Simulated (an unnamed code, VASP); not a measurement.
**CsCl: VASP beside the unnamed code**

The input INCAR:

```
SYSTEM = CsCl
ALGO = Normal ; EDIFF = 1E-6
ENCUT = 520 ; GGA = PE
ISIF = 2 ; ISMEAR = 0
LASPH = .TRUE. ; LCHARG = .FALSE.
LREAL = .FALSE. ; LWAVE = .FALSE.
NBANDS = 15 ; NELM = 60
PREC = Accurate ; SIGMA = 0.02
```

KPOINTS

```
k-points
0
G
  6 6 6
  0 0 0
```

File POSCAR:

```
CsCl
1.0
    4.1230000000      0.0000000000      0.0000000000
    0.0000000000      4.1230000000      0.0000000000
    0.0000000000      0.0000000000      4.1230000000
Cs Cl
1 1
Direct
    0.0000000000      0.0000000000      0.0000000000
    0.4969003153      0.5136332767      0.5167644919
```

Input for the unnamed code:

```yaml
crystal:
  lattice:
    - [4.123, 0.0, 0.0]
    - [0.0, 4.123, 0.0]
    - [0.0, 0.0, 4.123]
  atoms:
    - { symbol: Cs, position: [0.0, 0.0, 0.0] }
    - { symbol: Cl, position: [0.4969003153, 0.5136332767, 0.5167644919] }
basis:
  ecutwfc: 420
kpoints:
  mp_grid: { grid: [6, 6, 6] }
hamiltonian:
  xc: pbe
scf:
  occupations: { method: gaussian, width: 0.02 }
output:
  forces: true
  stress: true
  eigenvalues: true
  populations: true
  write_density: true
  write_potential: true
  elf: true
  volumetric_format: npy
```

Change from the starting cell: one atom moved.

Alike in both runs: task single point; functional PBE; k mesh 6 × 6 × 6; occupations gaussian, width 0.02 eV; no spin polarisation.

|  | VASP | unnamed code |
| --- | --- | --- |
| version | VASP 6.6.1 | unnamed code |
| potentials or method | VASP PAW PBE potentials, release 64 (Cs_sv, Cl), cutoff 520 eV | scalar-relativistic, plane waves, PAW |
| valence electrons in the cell | 16 | 16 |

```tsv
	VASP	unnamed code	unnamed code less VASP
gap on the k mesh at the Fermi level (eV)	5.26	5.27	+0.012
least direct gap on the mesh (eV)	5.26	5.27	+0.012
pressure (GPa)	1.1	1.0	-0.03
rms of the force components (eV/Å)	0.046	0.045	-0.0011
```

Atom by atom the forces differ by 0.001 eV/Å (rms over components).

Spin-orbit coupling is off throughout.

Time and hardware:

- unnamed code: 25 s of wall time on 1 thread (processor not recorded), started by `dft run input.yaml --threads 1 --pin off --max-ram 1331MiB --backend cpu --events-out ev --progress --plain --runs-dir out`.

Each time is that of a single run on a host shared with other jobs, which can slow it. A time includes anything else that the run computed. The unnamed code was a development build. These times show the scale of the cost.
